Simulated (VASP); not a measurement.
Wanted: the native input for a VASP 6.6.1 run.

| Item | Value |
| --- | --- |
| Task | relaxation of cell and atoms |
| Functional | r2SCAN |
| Potentials or basis | VASP PAW PBE potentials, release 64 (Cs_sv, H) |
| Cutoff | 600 eV |
| k mesh | 8 × 8 × 8 |
| Occupations | fermi-dirac, width 0.02 eV |
| Spin | no spin polarisation |
| Dipole correction | no |
| Further INCAR settings | ALGO = Normal; EDIFF = 1e-06; IBRION = 2; EDIFFG = -0.01; NSW = 80; ISIF = 3 |

Crystal: CsH.

```
Cs H
1.0
     0.00000    3.18800    3.18800
     3.18800    0.00000    3.18800
     3.18800    3.18800    0.00000
Cs H
1 1
Direct
  0.00000 0.00000 0.00000
  0.50000 0.50000 0.50000
```

These files were run (other wordings do the same):

POSCAR

```
CsH
1.0
    0.0000000000      3.1880000000      3.1880000000
    3.1880000000      0.0000000000      3.1880000000
    3.1880000000      3.1880000000      0.0000000000
Cs H
1 1
Direct
    0.0000000000      0.0000000000      0.0000000000
    0.5000000000      0.5000000000      0.5000000000
```

INCAR.step1

```
SYSTEM = CsH
PREC     = Accurate       ! precision mode
ENCUT    = 600            ! plane-wave cutoff, eV
ISMEAR   = -1             ! smearing method
SIGMA    = 0.02           ! smearing width, eV
LREAL    = .FALSE.        ! projectors in reciprocal space
LASPH    = .TRUE.         ! aspherical terms in the spheres
NELM     = 60             ! most SCF steps
GGA      = PE             ! functional
ALGO     = Normal         ! electronic algorithm
EDIFF    = 1E-4           ! SCF threshold, eV
LWAVE    = .TRUE.         ! write WAVECAR
LCHARG   = .FALSE.        ! write CHGCAR
```

INCAR.step2

```
SYSTEM = CsH
PREC     = Accurate       ! precision mode
ENCUT    = 600            ! plane-wave cutoff, eV
EDIFF    = 1E-6           ! SCF threshold, eV
ISMEAR   = -1             ! smearing method
SIGMA    = 0.02           ! smearing width, eV
LREAL    = .FALSE.        ! projectors in reciprocal space
LASPH    = .TRUE.         ! aspherical terms in the spheres
NELM     = 60             ! most SCF steps
ALGO     = Normal         ! electronic algorithm
ISIF     = 3              ! what is computed and relaxed
LWAVE    = .FALSE.        ! write WAVECAR
LCHARG   = .FALSE.        ! write CHGCAR
METAGGA  = R2SCAN         ! meta-GGA
LMIXTAU  = .TRUE.       
IBRION   = 2              ! ionic algorithm
NSW      = 80             ! ionic steps
EDIFFG   = -0.01          ! ionic threshold
ISTART   = 1
```

KPOINTS

```
Automatic mesh
0
G
  8 8 8
  0 0 0
```

Potentials or basis: VASP PAW PBE potentials, release 64 (Cs_sv, H).

The run is started by

```console
$ cat potpaw_PBE.64/Cs_sv/POTCAR potpaw_PBE.64/H/POTCAR > POTCAR
$ cp INCAR.step1 INCAR
$ mpirun -np 1 vasp_std > vasp.out
$ cp INCAR.step2 INCAR
$ mpirun -np 1 vasp_std > vasp.out
```

Results of the run:

| Item | Value |
| --- | --- |
| Relaxed volume | 32.65 Å³/atom |
| Relaxed cell | a = 4.520 Å, b = 4.520 Å, c = 4.520 Å, α = 60.00°, β = 60.00°, γ = 60.00° |
| Space group after relaxing (to 0.1 Å) | Fm-3m (No. 225) |
| Energy gained by relaxing | 0.0 meV/atom |
| Ionic steps | 3 |
| Pressure after relaxing | 0.0 GPa |
| Band gap on the k mesh | 2.67 eV |

Caveat: the PAW data sets were made with another functional, which shifts forces and pressure a little; spin-orbit coupling is left out, which moves the levels of the heavy elements.

Run time: 2.1 min on 1 thread of AMD EPYC 9R45 96-Core Processor (Zen 5), with other jobs on the host, peak memory 0.21 GiB.
